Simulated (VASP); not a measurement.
A run of VASP 6.6.1 is set up as follows.

INCAR

```
SYSTEM = NaHF2
  ALGO = Normal
  EDIFF = 1E-6
  ENCUT = 520
  ISIF = 2
  ISMEAR = -1
  LASPH = .TRUE.
  LCHARG = .TRUE.
  LELF = .TRUE.
  LREAL = .FALSE.
  LVHAR = .TRUE.
  LWAVE = .FALSE.
  NBANDS = 19
  NELM = 60
  PREC = Accurate
  SIGMA = 0.03
```

KPOINTS

```
k-points
0
G
  7 7 7
  0 0 0
```

Contents of POSCAR:

```
NaHF2
1.0
    1.6972920983      0.9799320498      4.5708320076
   -1.6972920983      0.9799320498      4.5708320076
    0.0000000000     -1.9598640997      4.5708320076
Na H F
1 1 2
Direct
    0.0000000000      0.0000000000      0.0000000000
    0.5082918820      0.5082918820      0.5082918820
    0.5746269380      0.5746269380      0.5746269380
    0.4170811800      0.4170811800      0.4170811800
```

Potentials or basis: VASP PAW LDA potentials, release 64 (Na_pv, H, F).

Command:

```bash
$ cat potpaw_LDA.64/Na_pv/POTCAR potpaw_LDA.64/H/POTCAR potpaw_LDA.64/F/POTCAR > POTCAR
$ mpirun -np 1 vasp_std > vasp.out
```

(1) Estimate the pressure.

(2) Estimate the band gap on the k mesh.

(3) Estimate the largest force.

Results:

(1) 6.8 GPa.

(2) 6.24 eV (least direct gap 6.31 eV).

(3) 7.292 eV/Å.

Caveat: the cell differs from its parent crystal (shortest bond scaled by 0.8); the stress differs along the axes, from -2 to 25 GPa; forces of over 1 eV/Å act on the atoms, so gaps and moduli don't describe the material at rest.

The LDA single point behind this (4 atoms in its input) took 66 s of wall time on one MPI rank of Intel Xeon Platinum 8488C (Sapphire Rapids). The host was shared with other jobs, which can slow a run.
